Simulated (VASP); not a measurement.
Runs of VASP 6.6.1 on Se. The structure is that of space group Fm-3m (No. 225), or close to it. The cells are those of the table. 

```csv
task,cell,cutoff (eV),gap on the mesh (eV),pressure (GPa)
single point,"a = 3.064 Å, angles 60.0°, 1 atom",520,none,0.0
electric field gradients,"a = 3.064 Å, angles 60.0°, 1 atom",520,none,0.0
electric field gradients,"a = 3.084 Å, angles 60.0°, 1 atom",520,none,-1.3
relaxation of cell and atoms,"relaxed from a = 2.506 Å, angles 60.0°, 1 atom",600,none,0.0
single point,"a = 3.124 Å, angles 60.0°, 1 atom",520,none,-3.6
electric field gradients,"a = 3.124 Å, angles 60.0°, 1 atom",520,none,-3.6
single point,"a = 3.084 Å, angles 60.0°, 1 atom",520,none,(a)
```

Alike in all rows: level PBE; potentials or basis VASP PAW PBE potentials, release 64 (Se); no spin polarisation; k mesh 16 × 16 × 16; smearing fermi-dirac 0.03 eV.

Question: Fill in the values left out.

Answer: (a) -1.4.

A k mesh can miss the band edges, and the runs leave out spin-orbit coupling on Se.

A gap of «none» marks levels without a gap at the run's occupations.

Run times: 7 timed runs behind this took 5.5 to 21 s of wall time each (median 7.4 s), on one MPI rank of Intel Xeon 6975P-C (Granite Rapids). Of these: PBE single point (3 runs), 5.5 to 5.9 s each; PBE cell relaxation, 21 s. The times give a sense of scale, and aren't a controlled comparison. The hosts were shared with other jobs, which can slow a run.
